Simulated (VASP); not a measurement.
Al2Ni:

```
Al Ni
1.0
     2.82849   -0.04689    0.02172
    -0.08121    4.86780    0.04879
     0.04714    0.06113    6.20100
Al Ni
4 2
Direct
  0.00178 0.34201 0.69653
  0.52668 0.82564 0.68413
  0.49994 0.16978 0.30241
  0.96061 0.66778 0.33222
  0.01202 0.00163 0.99903
  0.49899 0.49316 0.98569
```

| Property | Result |
| --- | --- |
| Program | VASP 6.6.1 |
| Task | relaxation of cell and atoms |
| Functional | PBE |
| Potentials or basis | VASP PAW PBE potentials, release 64 (Al, Ni) |
| Cutoff | 600 eV |
| k mesh | 8 × 4 × 4 |
| Occupations | gaussian, width 0.2 eV |
| Spin | no spin polarisation |

At the start: pressure -2.2 GPa; volume 14.22 Å³/atom.

Question: Where does the relaxation end?

Answer: Over 25 steps the energy falls by 52.7 meV/atom and the volume is 13.93 Å³/atom (-2.1 %); space group P1 (No. 1, to 0.1 Å) before, C2/m (No. 12, to 0.1 Å).

Step by step:
```
step  energy change (eV)  largest force (eV/Å)  pressure (GPa)  volume (Å³)
   1              0.0000                1.4913           -2.18        85.34
   2             -0.2118                0.8501            0.71        82.97
   3             -0.2492                0.3639            3.47        81.39
   4             -0.2923                0.3316           -0.63        84.23
   5             -0.2949                0.3083            0.24        83.66
   6             -0.3045                0.1474           -0.32        83.90
   7             -0.3065                0.1520           -0.70        84.10
   8             -0.3098                0.1345            0.36        83.30
   9             -0.3098                0.1308            0.33        83.35
  10             -0.3126                0.0754            0.21        83.45
  11             -0.3136                0.0706            0.22        83.55
  12             -0.3143                0.0459           -0.39        83.91
  13             -0.3143                0.0460           -0.42        83.90
  14             -0.3149                0.0365           -0.30        83.87
  15             -0.3154                0.0395           -0.21        83.83
  16             -0.3155                0.0650           -0.14        83.75
  17             -0.3156                0.0534           -0.18        83.78
  18             -0.3159                0.0408            0.05        83.65
  19             -0.3160                0.0343            0.13        83.58
  20             -0.3159                0.0306            0.33        83.43
  21             -0.3160                0.0311            0.11        83.53
  22             -0.3160                0.0298            0.27        83.48
  23             -0.3160                0.0291            0.33        83.51
  24             -0.3160                0.0300            0.25        83.53
  25             -0.3161                0.0229            0.16        83.56
```

Final structure:
```
Al Ni
1.0
     2.75677    0.00164    0.00127
     0.00509    4.97264   -0.00940
     0.00242   -0.00967    6.09557
Al Ni
4 2
Cartesian
  0.0056 1.6200 4.2246
  1.3915 4.1077 4.2231
  1.3771 0.8571 1.8660
  2.7547 3.3441 1.8609
  0.0018 0.0011 0.0005
  1.3812 2.4767 6.0911
```

Cost: the PBE cell relaxation behind this (6 atoms in its input) took 23 min of wall time on one MPI rank of Intel Xeon Platinum 8488C (Sapphire Rapids). Command: `mpirun -np 1 vasp_std > vasp.out`. The host was shared, so the time is rough.
